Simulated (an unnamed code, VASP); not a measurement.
## Two plane-wave programs on SnAs2Se

```
Sn As Se
1.0
     5.61452    0.00000    0.00000
    -1.82943    6.41020    0.00000
    -0.16444   -3.40078    6.25617
Sn As Se
2 4 2
Direct
  0.28153 0.57607 0.79593
  0.87170 0.97628 0.95269
  0.70372 0.70872 0.44783
  0.67292 0.26061 0.30147
  0.26663 0.65527 0.42645
  0.38891 0.06545 0.94857
  0.54629 0.12787 0.56473
  0.76828 0.62975 0.06234
```

Change from the starting cell: the structure that the rattled cell fell into.

Alike in both runs: task single point; functional PBE; k mesh 4 × 4 × 4; occupations gaussian, width 0.1 eV; no spin polarisation.

```csv
,VASP,unnamed code
version,VASP 6.6.1,unnamed code
potentials or method,"VASP PAW PBE potentials, release 64 (Sn_d, As, Se), cutoff 520 eV","scalar-relativistic, plane waves, PAW"
valence electrons in the cell,60,120
```

VASP gave:

| Item | Value |
| --- | --- |
| gap on the k mesh at the Fermi level (eV) | none |
| pressure (GPa) | 0.4 |
| traceless stress, the component that is largest in VASP (GPa) | -0.87 |
| rms of the force components (eV/Å) | 0.183 |

Task: What did the unnamed code give for the same quantities?

Result: gap on the k mesh at the Fermi level (eV): none; pressure (GPa): 0.3; traceless stress, the component that is largest in VASP (GPa): -0.86; rms of the force components (eV/Å): 0.172.

Atom by atom the forces differ by 0.020 eV/Å (rms over components). A gap of «none» marks a metal or a gap that the smearing closes. VASP's potentials hold 60 valence electrons a cell and the unnamed code's 120, so a difference there can come from the potentials and not from the codes.

Run times:

- unnamed code: 14 s of wall time on 1 thread of an AMD EPYC 9R45 (Zen 5), started by `dft run input.yaml --threads 1 --pin off --max-ram 2560MiB --backend cpu --events-out ev --progress --plain --runs-dir out`.

Each run was timed once on a host shared with other jobs, which can slow it. A time includes anything else that the run computed. The unnamed code was a development build.
